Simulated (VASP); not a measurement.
# P (Cmce) in VASP: single point with PBEsol

Aim: the single point of P with PBEsol.

Program: VASP 6.6.1. These are calculated values, not measurements. Logs are shortened: lines on timing, memory, paths and dates and some standing lists are left out, and cuts for length are marked.

**1. The cell of the first run**

It takes space group Cmce (No. 64, orthorhombic). Conventional cell: a = 3.359 Å, b = 10.182 Å, c = 4.094 Å, α = 90.00°, β = 90.00°, γ = 90.00°. Within 3.2 Å of P (site symmetry m) lie 5 P at 2.24 to 3.11 Å.

**2. Single point, PBEsol**

File INCAR:

```
  PREC = Accurate
  ENCUT = 500
  EDIFF = 1E-6
  ISMEAR = 0
  SIGMA = 0.1
  LREAL = False
  LASPH = True
  NELM = 120
  ALGO = Normal
  ISIF = 2
  LWAVE = False
  LCHARG = True
  GGA = PS
  LELF = True
  LVHAR = True
  NBANDS = 18
  GGA_COMPAT = False
```

File KPOINTS:

```
Automatic mesh
0
Gamma
  6 6 4
```

File POSCAR:

```
P
1.0
    1.6793779987     -5.0910852191      0.0000000000
    1.6793779987      5.0910852191      0.0000000000
    0.0000000000      0.0000000000      4.0938489843
P
4
Direct
    0.1067718281      0.8932281719      0.0691729773
    0.6067718281      0.3932281719      0.4308270227
    0.8932281719      0.1067718281      0.9308270227
    0.3932281719      0.6067718281      0.5691729773
```

Potentials or basis: VASP PAW PBE potentials, release 64 (P).

The run is started by

```
$ cat potpaw_PBE.64/P/POTCAR > POTCAR
$ mpirun -np 1 vasp_std > vasp.out
```

OUTCAR:

```text
PREC = Accurate
   ENCUT = 500
   EDIFF = 1E-6
   ISMEAR = 0
   LREAL = False
   LASPH = True
   NELM = 120
   ISIF = 2
   GGA = PS

 ion  position               nearest neighbor table
   1  0.107  0.893  0.069-   2 2.24   2 2.24   3 2.25
   2  0.607  0.393  0.431-   1 2.24   1 2.24   4 2.25
   3  0.893  0.107  0.931-   4 2.24   4 2.24   1 2.25
   4  0.393  0.607  0.569-   3 2.24   3 2.24   2 2.25

  LATTYP: Found a base centered orthorhombic cell.
 ALAT       =     3.3587559974
 B/A-ratio  =     3.0315302588
 C/A-ratio  =     1.2188587047

  Lattice vectors:

 A1 = (   1.6793779987,  -5.0910852191,   0.0000000000)
 A2 = (   1.6793779987,   5.0910852191,   0.0000000000)
 A3 = (   0.0000000000,   0.0000000000,   4.0938489843)

Analysis of symmetry for initial positions (statically):
=====================================================================
 Subroutine PRICEL returns:
 Original cell was already a primitive cell.

 Routine SETGRP: Setting up the symmetry group for a
 base centered orthorhombic supercell.

 Subroutine GETGRP returns: Found  8 space group operations
 (whereof  4 operations were pure point group operations)
 out of a pool of  8 trial point group operations.

The static configuration has the point symmetry C_2h.
 The point group associated with its full space group is D_2h.

Analysis of symmetry for dynamics (positions and initial velocities):
=====================================================================
 Subroutine PRICEL returns:
 Original cell was already a primitive cell.

 Routine SETGRP: Setting up the symmetry group for a
 base centered orthorhombic supercell.

 Subroutine GETGRP returns: Found  8 space group operations
 (whereof  4 operations were pure point group operations)
 out of a pool of  8 trial point group operations.

The dynamic configuration has the point symmetry C_2h.
 The point group associated with its full space group is D_2h.

 Subroutine INISYM returns: Found  8 space group operations
 (whereof  4 operations are pure point group operations),
 and found     1 'primitive' translations

----------------------------------------------------------------------------------------

                                     Primitive cell

  volume of cell :      70.0036

  direct lattice vectors                    reciprocal lattice vectors
     1.679377999 -5.091085219  0.000000000     0.297729279 -0.098210888  0.000000000
     1.679377999  5.091085219  0.000000000     0.297729279  0.098210888  0.000000000
     0.000000000  0.000000000  4.093848984     0.000000000  0.000000000  0.244268903

  length of vectors
     5.360919620  5.360919620  4.093848984     0.313509333  0.313509333  0.244268903

  position of ions in fractional coordinates (direct lattice)
     0.106771828  0.893228172  0.069172977
     0.606771828  0.393228172  0.430827023
     0.893228172  0.106771828  0.930827023
     0.393228172  0.606771828  0.569172977

  ion indices of the primitive-cell ions
   primitive index   ion index
                 1           1
                 2           2
                 3           3
                 4           4

----------------------------------------------------------------------------------------

 KPOINTS: Automatic mesh

Automatic generation of k-mesh.
 Grid dimensions read from file:
 generate k-points for:    6    6    4

 Generating k-lattice:

  Cartesian coordinates                     Fractional coordinates (reciprocal lattice)
     0.049621546 -0.016368481  0.000000000     0.166666667  0.000000000  0.000000000
     0.049621546  0.016368481  0.000000000     0.000000000  0.166666667  0.000000000
     0.000000000  0.000000000  0.061067226     0.000000000  0.000000000  0.250000000

  Length of vectors
     0.052251555  0.052251555  0.061067226

  Shift w.r.t. Gamma in fractional coordinates (k-lattice)
     0.000000000  0.000000000  0.000000000

 Subroutine IBZKPT returns following result:
 ===========================================

 Found     39 irreducible k-points:

 Following reciprocal coordinates:
            Coordinates               Weight
  0.000000  0.000000  0.000000      1.000000
  0.166667 -0.000000  0.000000      4.000000
  0.333333  0.000000  0.000000      4.000000
  0.500000 -0.000000  0.000000      2.000000
  0.166667  0.166667  0.000000      2.000000
  0.333333  0.166667  0.000000      4.000000
[... 16 lines left out ...]
  0.333333  0.333333  0.250000      4.000000
  0.500000  0.333333  0.250000      8.000000
 [... further k-points ...]
   k-points           NKPTS =     39   k-points in BZ     NKDIM =     39   number of bands    NBANDS=     18
   number of dos      NEDOS =    301   number of ions     NIONS =      4
   total plane-waves  NPLWV =  48000
   dimension x,y,z NGX =    40 NGY =   40 NGZ =   30
   dimension x,y,z NGXF=    80 NGYF=   80 NGZF=   60
   ions per type =               4
   NGX,Y,Z   is equivalent  to a cutoff of  12.40, 12.40, 12.18 a.u.
   NGXF,Y,Z  is equivalent  to a cutoff of  24.81, 24.81, 24.37 a.u.
 SYSTEM =  unknown system
   PREC   = accura    normal or accurate (medium, high low for compatibility)
   ISTART =      0    job   : 0-new  1-cont  2-samecut
   ICHARG =      2    charge: 1-file 2-atom 10-const
   ISPIN  =      1    spin polarized calculation?
   LNONCOLLINEAR =      F non collinear calculations
   LSORBIT =      F    spin-orbit coupling
   LASPH  =      T    aspherical Exc in radial PAW
   ENCUT  =  500.0 eV  36.75 Ry    6.06 a.u.   9.77  9.77  7.46*2*pi/ulx,y,z
   NELM   =    120;   NELMIN=  2; NELMDL= -5     # of ELM steps
   EDIFF  = 0.1E-05   stopping-criterion for ELM
   LREAL  =      F    real-space projection
   EDIFFG = 0.1E-04   stopping-criterion for IOM
   NSW    =      0    number of steps for IOM
   IBRION =     -1    ionic relax: 0-MD 1-quasi-New 2-CG
   NFREE  =      0    steps in history (QN), initial steepest desc. (CG)
   ISIF   =      2    stress and relaxation
   ISYM   =      2    0-nonsym 1-usesym 2-fastsym
   POTIM  = 0.5000    time-step for ionic-motion
   TEBEG  =    0.0;   TEEND  =   0.0 temperature during run
   PSTRESS=    0.0 pullay stress
   NELECT =      20.0000    total number of electrons
   NUPDOWN=      -1.0000    fix difference up-down
   EMIN   =  10.00;   EMAX   =-10.00  energy-range for DOS
   EFERMI =   0.00;   METHOD = LEGACY
   ISMEAR =     0;   SIGMA  =   0.10  broadening in eV -4-tet -1-fermi 0-gaus
   EFERMI_NEDOS =   21; number of points for ismear=-14 and -15
   IALGO  =     38    algorithm
   IMIX   =      4    mixing-type and parameters
     AMIX     =   0.40;   BMIX     =  1.00
     AMIX_MAG =   1.60;   BMIX_MAG =  1.00
  volume/ion in A,a.u.               =      17.50       118.10
  Fermi-wavevector in a.u.,A,eV,Ry     =   1.078230  2.037559 15.817851  1.162579
  Thomas-Fermi vector in A             =   2.214163
   LORBIT       =      0    0 simple, 1 ext, 2 COOP (PROOUT), +10 PAW based schemes
   GGA     = PS    functional components
   LHFCALC =     F    Hartree Fock is set to
   AEXX    =    0.0000 exact exchange contribution
   IVDW    =     0    specifies the selected vdW correction
   LEPSILON=     F    determine dielectric tensor
   LRPA    =     F    only Hartree local field effects (RPA)
 non-spin polarized calculation
 Gauss-broadening in eV      SIGMA  =   0.10
  energy-cutoff  :      500.00
  volume of cell :       70.00
 maximum number of plane-waves:      1799
   NGX = 19   NGY = 19   NGZ = 15

 number of electron      19.9999999 magnetization

 Free energy of the ion-electron system (eV)
  ---------------------------------------------------
  ext. energy  EPLUGINS =         0.00000000
  ---------------------------------------------------
  free energy    TOTEN  =       -23.04659749 eV

  energy without entropy =      -23.04467042  energy(sigma->0) =      -23.04563395

 E-fermi :   7.3980     XC(G=0): -10.4469

 val. band max:        7.1088532522   @ k =   0.5000   0.3333   0.0000
 cond. band min:       7.4071989561   @ k =   0.5000   0.1667   0.0000
 fundamental gap:      0.2983457040
 Fermi energy:         7.3979584918

 k-point     1 :       0.0000    0.0000    0.0000
  band No.  band energies     occupation
      1      -8.5707      2.00000
      2      -5.0920      2.00000
      3      -1.5657      2.00000
      4       0.0607      2.00000
      5       2.2834      2.00000
      6       3.2107      2.00000
[... 10 lines left out ...]
     17      14.5135      0.00000
     18      14.7719      0.00000

 k-point     2 :       0.1667   -0.0000    0.0000
  band No.  band energies     occupation
      1      -8.2255      2.00000
      2      -4.8295      2.00000
      3      -2.0154      2.00000
      4       0.4368      2.00000
      5       1.6755      2.00000
      6       2.3345      2.00000
[... 10 lines left out ...]
     17      12.3613      0.00000
     18      14.2793      0.00000

 k-point     3 :       0.3333    0.0000    0.0000
  band No.  band energies     occupation
      1      -7.2088      2.00000
      2      -4.0253      2.00000
      3      -3.6199      2.00000
      4      -0.6944      2.00000
      5       1.4770      2.00000
      6       2.1559      2.00000
[... 10 lines left out ...]
     17      14.2235      0.00000
     18      14.3771      0.00000

 k-point     4 :       0.5000   -0.0000    0.0000
  band No.  band energies     occupation
      1      -5.5961      2.00000
      2      -5.5961      2.00000
      3      -2.6473      2.00000
      4      -2.6473      2.00000
      5       2.5296      2.00000
      6       2.5296      2.00000
[... 375 lines left out ...]
      4       0.0684      2.00000
      5       1.7469      2.00000
      6       3.4590      2.00000
[... 10 lines left out ...]
     17      14.3980      0.00000
     18      14.7781      0.00000

 k-point    23 :       0.3333    0.3333    0.2500
  band No.  band energies     occupation
      1      -6.5542      2.00000
      2      -4.8384      2.00000
      3      -3.4100      2.00000
      4      -0.6931      2.00000
      5       0.4257      2.00000
      6       1.6786      2.00000
[... 10 lines left out ...]
     17      13.6579      0.00000
     18      14.1033      0.00000

 k-point    24 :       0.5000    0.3333    0.2500
  band No.  band energies     occupation
      1      -7.5028      2.00000
      2      -5.6670      2.00000
      3      -2.6250      2.00000
      4      -0.3463      2.00000
      5       1.2949      2.00000
      6       3.0343      2.00000
[... 10 lines left out ...]
     17      12.7146      0.00000
     18      14.2657      0.00000

 [... further k-points ...]

------------------------ aborting loop because EDIFF is reached ----------------------------------------

  FORCE on cell =-STRESS in cart. coord.  units (eV):
  Direction    XX          YY          ZZ          XY          YZ          ZX
  --------------------------------------------------------------------------------------
  -------------------------------------------------------------------------------------
  Total       -0.0109327     -0.1195698      0.0442652      0.0000000     -0.0000000      0.0000000
  in kB       -0.2502169     -2.7366017      1.0131007      0.0000000     -0.0000000      0.0000000
  external PRESSURE =      -0.6579059 kB  Pullay stress =       0.0000000 kB

 VOLUME and BASIS-vectors are now :
 -----------------------------------------------------------------------------
  energy-cutoff  :      500.00
  volume of cell :       70.00
      direct lattice vectors                 reciprocal lattice vectors
     1.679377999 -5.091085219  0.000000000     0.297729279 -0.098210888  0.000000000
     1.679377999  5.091085219  0.000000000     0.297729279  0.098210888  0.000000000
     0.000000000  0.000000000  4.093848984     0.000000000  0.000000000  0.244268903

 POSITION                                       TOTAL-FORCE (eV/Angst)
 -----------------------------------------------------------------------------------
      1.67938      4.00392      0.28318         0.000000      0.040432      0.007022
      1.67938     -1.08717      1.76374         0.000000      0.040432     -0.007022
      1.67938     -4.00392      3.81067         0.000000     -0.040432     -0.007022
      1.67938      1.08717      2.33011         0.000000     -0.040432      0.007022
 -----------------------------------------------------------------------------------
    total drift:                                0.000000     -0.000000      0.000000

  FREE ENERGIE OF THE ION-ELECTRON SYSTEM (eV)
  ---------------------------------------------------
  free  energy   TOTEN  =       -23.0465974904 eV

  energy  without entropy=      -23.0446704170  energy(sigma->0) =      -23.04563395
```

Wall time 56 s (1 thread of Intel Xeon 8481C, shared host); peak memory 0.21 GiB.

Results:

```
Free energy            : -23.0466 eV
Pressure               : -0.1 GPa
Largest force          : 0.041 eV/Å
Band gap on the k mesh : zero (bands 10 and 11 overlap by 0.08 eV)
```

Forces on the atoms (eV/Å):
```
P    0.000  0.040  0.007
P    0.000  0.040 -0.007
P    0.000 -0.040 -0.007
P    0.000 -0.040  0.007
```

Caveat: the k points lie up to 0.38 Å⁻¹ apart; the PAW data sets were made with another functional, which shifts forces and pressure a little.

The gap in the log of VASP goes by the Fermi energy; the results here count the filled bands.